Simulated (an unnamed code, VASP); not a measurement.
This is a calculation of PtSe2 for the unnamed code.

input.yaml

```yaml
crystal:
  lattice:
    - [3.724, 0.0, 0.0]
    - [-1.862, 3.2250786037, 0.0]
    - [0.0, 0.0, 5.062]
  atoms:
    - { symbol: Pt, position: [0.011333, 0.022629, 0.006602] }
    - { symbol: Se, position: [0.650345, 0.331345, 0.740001] }
    - { symbol: Se, position: [0.332382, 0.655127, 0.246311] }
kpoints:
  mp_grid: { grid: [8, 8, 5] }
scf:
  occupations: { method: fermi_dirac, width: 0.05 }
hamiltonian:
  xc: pbesol
  pseudopotentials: { kind: all_electron, lapw: { basis_error: 0.001 } }
output:
  forces: true
  stress: true
  eigenvalues: true
  populations: true
```

Potentials or basis: all-electron LAPW, scalar-relativistic.

Command:

```console
$ dft run input.yaml --threads 2 --pin off --max-ram 8192MiB --backend cpu --events-out ev --progress --plain --runs-dir out
```

**Question.** Set up the same calculation for VASP 6.6.1. Potentials there: VASP PAW PBE potentials, release 64 (Pt, Se).

**Answer.** As run (the cutoff follows the program's own potentials):

The input INCAR:

```
ALGO = Normal ; EDIFF = 1E-6
ENCUT = 520 ; GGA = PS
ISIF = 2 ; ISMEAR = -1
LASPH = True ; LCHARG = False
LREAL = False ; LWAVE = False
NBANDS = 18 ; NELM = 100
PREC = Accurate ; SIGMA = 0.05
```

Contents of KPOINTS:

```
k-points
0
Gamma
  8 8 5
```

POSCAR

```
PtSe2
1.0
    3.7240000000      0.0000000000      0.0000000000
   -1.8620000000      3.2250786037      0.0000000000
    0.0000000000      0.0000000000      5.0620000000
Pt Se
1 2
Direct
    0.0113330000      0.0226290000      0.0066020000
    0.6503450000      0.3313450000      0.7400010000
    0.3323820000      0.6551270000      0.2463110000
```

Potentials or basis: VASP PAW PBE potentials, release 64 (Pt, Se).

Command:

```console
$ cat potpaw_PBE.64/Pt/POTCAR potpaw_PBE.64/Se/POTCAR > POTCAR
$ mpirun -np 1 vasp_std > vasp.out
```

Both were run:

|  | VASP | unnamed code | unnamed code less VASP |
| --- | --- | --- | --- |
| gap on the k mesh at the Fermi level (eV) | none | none | - |
| pressure (GPa) | 2.1 | 2.0 | -0.07 |
| traceless stress, the component that is largest in VASP (GPa) | 1.87 | 1.84 | -0.035 |
| rms of the force components (eV/Å) | 0.844 | 0.837 | -0.0070 |

VASP's potentials were made for PBE, not for PBEsol. Atom by atom the forces differ by 0.011 eV/Å (rms over components). A gap of «none» marks a metal or a gap that the smearing closes. The unnamed code ran all-electron here, and VASP with PAW potentials.

Spin-orbit coupling is off throughout.

Cost of the runs:

|  | unnamed code | VASP |
| --- | --- | --- |
| wall time | 134 s | not given |
| run on | 2 threads | 1 core |
| processor | Arm Neoverse V2 | Intel Xeon 6975P-C (Granite Rapids) |
| launch command | `dft run input.yaml --threads 2 --pin off --max-ram 8192MiB --backend cpu --events-out ev --progress --plain --runs-dir out` | `mpirun -np 1 vasp_std > vasp.out` |

Each run was timed once on a host shared with other jobs, which can slow it. A run may also have computed things that aren't shown. The unnamed code was a development build.
